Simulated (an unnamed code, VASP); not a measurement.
# P: VASP beside the unnamed code

INCAR

```
SYSTEM = P
PREC = Accurate ; ENCUT = 600
EDIFF = 1E-7 ; ISMEAR = -1
SIGMA = 0.05 ; LREAL = .False.
LASPH = .True. ; NELM = 100
ALGO = Normal ; ISIF = 3
LWAVE = .False. ; LCHARG = .False.
GGA = PE ; IVDW = 12
IBRION = 2 ; NSW = 60
EDIFFG = -0.01
```

The input KPOINTS:

```
Automatic mesh
0
Gamma
  8 8 6
  0 0 0
```

The input POSCAR:

```
P
1.0
    1.6477431241     -5.4650377251      0.0000000000
    1.6477431241      5.4650377251      0.0000000000
    0.0000000000      0.0000000000      4.5436355900
P
4
Direct
    0.9041431300      0.0958568700      0.5888151700
    0.0958568700      0.9041431300      0.4111848300
    0.5958568700      0.4041431300      0.0888151700
    0.4041431300      0.5958568700      0.9111848300
```

The input input.yaml:

```yaml
crystal:
  lattice:
    - [1.6477431241, -5.4650377251, 0.0]
    - [1.6477431241, 5.4650377251, 0.0]
    - [0.0, 0.0, 4.54363559]
  atoms:
    - { symbol: P, position: [0.90414313, 0.09585687, 0.58881517] }
    - { symbol: P, position: [0.09585687, 0.90414313, 0.41118483] }
    - { symbol: P, position: [0.59585687, 0.40414313, 0.08881517] }
    - { symbol: P, position: [0.40414313, 0.59585687, 0.91118483] }
hamiltonian:
  xc: pbe
  pseudopotentials: { kind: paw }
  dispersion: d3bj
kpoints:
  mp_grid: { grid: [8, 8, 6] }
scf:
  occupations: { method: fermi_dirac, width: 0.05 }
output:
  forces: true
  stress: true
relax:
  f_tol: 0.01
  max_steps: 40
  cell: { stress_tol: 0.05 }
```

Alike in both runs: task relaxation of cell and atoms; functional PBE; dispersion D3(BJ); k mesh 8 × 8 × 6; occupations fermi-dirac, width 0.05 eV; no spin polarisation.

|  | VASP | unnamed code |
| --- | --- | --- |
| version | VASP 6.6.1 | unnamed code |
| potentials or method | VASP PAW PBE potentials, release 64 (P) | unnamed-code PAW |
| plane-wave cutoff (eV) | 600 | 420 |
| valence electrons in the cell | 20 | 20 |

|  | VASP | unnamed code | unnamed code less VASP |
| --- | --- | --- | --- |
| relaxed volume (Å³/atom) | 17.60 | 17.57 | -0.028 |
| relaxed length of the cell vector where the two differ most in proportion (Å) | 4.176 | 4.163 | -0.0129 |

Noted on the unnamed code's run: the plane-wave basis is chosen anew once the cell has moved, so the energies of steps on either side of that aren't comparable.

Run times:

- unnamed code: 44 s of wall time on 2 threads of an Intel Xeon at 2.5 GHz (Skylake/Cascade Lake), started by `dft run input.yaml --threads 2 --pin off --max-ram 5632MiB --backend cpu --events-out ev --progress --plain --runs-dir out`.

Each run was timed once on a host shared with other jobs, which can slow it. The unnamed code's time covers its whole relaxation, of 8 steps. The unnamed code was a development build. These times show the scale of the cost.
